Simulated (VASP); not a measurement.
Wanted: the native input for a VASP 6.6.1 run.

```
Task                   : single point
Functional             : r2SCAN
Potentials or basis    : VASP PAW PBE potentials, release 64 (W_sv, C)
Cutoff                 : 520 eV
k mesh                 : 20 × 20 × 20
Occupations            : gaussian, width 0.15 eV
Spin                   : no spin polarisation
Dipole correction      : no
Further INCAR settings : ALGO = Normal; EDIFF = 1e-07; NBANDS = 16
```

The system is WC.

```xyz
2
Lattice="0.0000 1.9536 2.7623 1.9536 0.0000 2.7623 1.9536 1.9536 0.0000" Properties=species:S:1:pos:R:3 pbc="T T T"
W     0.0000    0.0000    0.0000
C     1.9536    1.9536    2.7623
```

This cell differs from its parent crystal: ratio of the length along z to the lengths across it x 1.414, volume and fractional coordinates fixed.

One way to write it, as run:

POSCAR

```
WC
1.0
    0.0000000000      1.9535577063      2.7623305968
    1.9535577063      0.0000000000      2.7623305968
    1.9535577063      1.9535577063      0.0000000000
W C
1 1
Direct
    0.0000000000      0.0000000000      0.0000000000
    0.5000000000      0.5000000000      0.5000000000
```

INCAR.step1

```
SYSTEM = WC
  ALGO = Normal
  EDIFF = 1E-4
  ENCUT = 520
  GGA = PE
  ISMEAR = 0
  LASPH = .True.
  LCHARG = .False.
  LREAL = .False.
  LWAVE = .True.
  NBANDS = 16
  NELM = 100
  PREC = Accurate
  SIGMA = 0.15
```

INCAR.step2

```
SYSTEM = WC
  ALGO = Normal
  EDIFF = 1E-7
  ENCUT = 520
  ISIF = 2
  ISMEAR = 0
  ISTART = 1
  LASPH = .True.
  LCHARG = .False.
  LMIXTAU = .True.
  LREAL = .False.
  LWAVE = .False.
  METAGGA = R2SCAN
  NBANDS = 16
  NELM = 100
  PREC = Accurate
  SIGMA = 0.15
```

KPOINTS

```
k-points
0
Gamma
  20 20 20
  0 0 0
```

Potentials or basis: VASP PAW PBE potentials, release 64 (W_sv, C).

Command:

```sh
$ cat potpaw_PBE.64/W_sv/POTCAR potpaw_PBE.64/C/POTCAR > POTCAR
$ cp INCAR.step1 INCAR
$ mpirun -np 1 vasp_std > vasp.out
$ cp INCAR.step2 INCAR
$ mpirun -np 1 vasp_std > vasp.out
```

It gave:

```json
{"Pressure": "74.6 GPa", "Band gap on the k mesh": "zero (bands 9 and 10 overlap by 4.05 eV)"}
```

Caveat: the stress differs along the axes, from -15 to 119 GPa; the PAW data sets were made with another functional, which shifts forces and pressure a little; spin-orbit coupling is left out, which moves the levels of the heavy elements.

Wall time 9 min on 1 thread of Intel(R) Xeon(R) 6975P-C (Granite Rapids) (shared host), peak memory 0.35 GiB.
